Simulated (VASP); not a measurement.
CsBr:

```xyz
2
Lattice="0.0000 4.0918 4.0918 4.0918 0.0000 4.0918 4.0918 4.0918 0.0000" Properties=species:S:1:pos:R:3 pbc="T T T"
Cs    0.0000    0.0000    0.0000
Br    2.0459    2.0459    2.0459
```

Base run:

```yaml
Program: VASP 6.6.1
Functional: r2SCAN
Potentials_or_basis: VASP PAW PBE potentials, release 64 (Cs_sv, Br)
Cutoff: 550 eV
k_mesh: 4 × 4 × 4
Occupations: gaussian, width 0.01 eV
Spin: no spin polarisation
```

Its results: band gap on the k mesh 4.55 eV (least direct gap 4.73 eV); pressure 0.0 GPa.

Problem. The run is repeated on the same cell with these changes: functional from r2SCAN to PBE0; cutoff from 550 eV to 400 eV; k mesh from 4 × 4 × 4 to 2 × 2 × 2. What comes out?

Solution. Band gap on the k mesh 5.81 eV (least direct gap 6.00 eV); pressure -0.2 GPa.

Several settings changed at once.

Caveats: some runs use coarse meshes; the structure was generated, so it needn't be the stable form of CsBr; the PAW data sets were made with another functional, which shifts forces and pressure a little; spin-orbit coupling is left out, which moves the levels of the heavy elements.

A k mesh can miss the band edges.

Wall-clock times with 2 atoms in the input: PBE0 single point, 47 s; r2SCAN single point, 1.7 min. They ran on one MPI rank of Intel Xeon Platinum 8375C (Ice Lake). Launch command: `mpirun -np 1 vasp_std > vasp.out`. This isn't a like-for-like benchmark. The hosts were shared with other jobs.
